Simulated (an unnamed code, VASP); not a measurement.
Two plane-wave programs on SiO2

INCAR

```
  PREC = Accurate
  ENCUT = 520
  EDIFF = 1E-7
  ISMEAR = 0
  SIGMA = 0.05
  LREAL = False
  LASPH = True
  NELM = 80
  ALGO = Normal
  ISIF = 2
  LWAVE = False
  LCHARG = False
  GGA = CA
  NBANDS = 25
```

Contents of KPOINTS:

```
Automatic mesh
0
Gamma
  6 6 8
```

File POSCAR:

```
SiO2
1.0
    4.2299000000      0.0000000000      0.0000000000
    0.0000000000      4.2299000000      0.0000000000
    0.0000000000      0.0000000000      2.8529000000
Si O
2 4
Direct
    0.5000000000      0.5000000000      0.5000000000
    0.0000000000      0.0000000000      0.0000000000
    0.6944252994      0.6944252994      0.0000000000
    0.1944252994      0.8055747006      0.5000000000
    0.3055747006      0.3055747006      0.0000000000
    0.8055747006      0.1944252994      0.5000000000
```

Input for the unnamed code:

```yaml
crystal:
  lattice:
    - [4.2299, 0.0, 0.0]
    - [0.0, 4.2299, 0.0]
    - [0.0, 0.0, 2.8529]
  atoms:
    - { symbol: Si, position: [0.5, 0.5, 0.5] }
    - { symbol: Si, position: [0.0, 0.0, 0.0] }
    - { symbol: O, position: [0.6944252994, 0.6944252994, 0.0] }
    - { symbol: O, position: [0.1944252994, 0.8055747006, 0.5] }
    - { symbol: O, position: [0.3055747006, 0.3055747006, 0.0] }
    - { symbol: O, position: [0.8055747006, 0.1944252994, 0.5] }
basis:
  ecutwfc: 520.0
kpoints:
  mp_grid: { grid: [6, 6, 8] }
hamiltonian:
  xc: lda
  pseudopotentials: { kind: paw, paw: { folder: soft_1 } }
scf:
  occupations: { method: gaussian, width: 0.05 }
output:
  forces: true
  stress: true
  eigenvalues: true
```

Alike in both runs: task single point; functional LDA; k mesh 6 × 6 × 8; occupations gaussian, width 0.05 eV; no spin polarisation.

|  | VASP | unnamed code |
| --- | --- | --- |
| version | VASP 6.6.1 | unnamed code |
| potentials or method | VASP PAW LDA potentials, release 64 (Si, O), cutoff 520 eV | scalar-relativistic, plane waves, PAW |
| valence electrons in the cell | 32 | 32 |

The unnamed code gave:

```
gap on the k mesh at the Fermi level (eV) : 3.82
least direct gap on the mesh (eV)         : 3.82
rms of the force components (eV/Å)        : 0.066
```

Q: What did VASP give for the same quantities?

A: gap on the k mesh at the Fermi level (eV): 3.81; least direct gap on the mesh (eV): 3.81; rms of the force components (eV/Å): 0.060.

LDA's correlation is that of Perdew and Zunger in VASP and of Perdew and Wang (1992) in the unnamed code. Atom by atom the forces differ by 0.006 eV/Å (rms over components).

Time and hardware:

|  | unnamed code | VASP |
| --- | --- | --- |
| wall time | 4.4 s | not given |
| run on | 2 threads | 1 core |
| processor | Arm Neoverse N1 | Intel Xeon 6975P-C |
| launch command | `dft run input.yaml --threads 2 --pin off --max-ram 4096MiB --backend cpu --events-out ev --progress --plain --runs-dir out` | `mpirun -np 1 vasp_std > vasp.out` |

Each run was timed once on a host shared with other jobs, which can slow it. A run may also have computed things that aren't shown. The unnamed code was a development build.
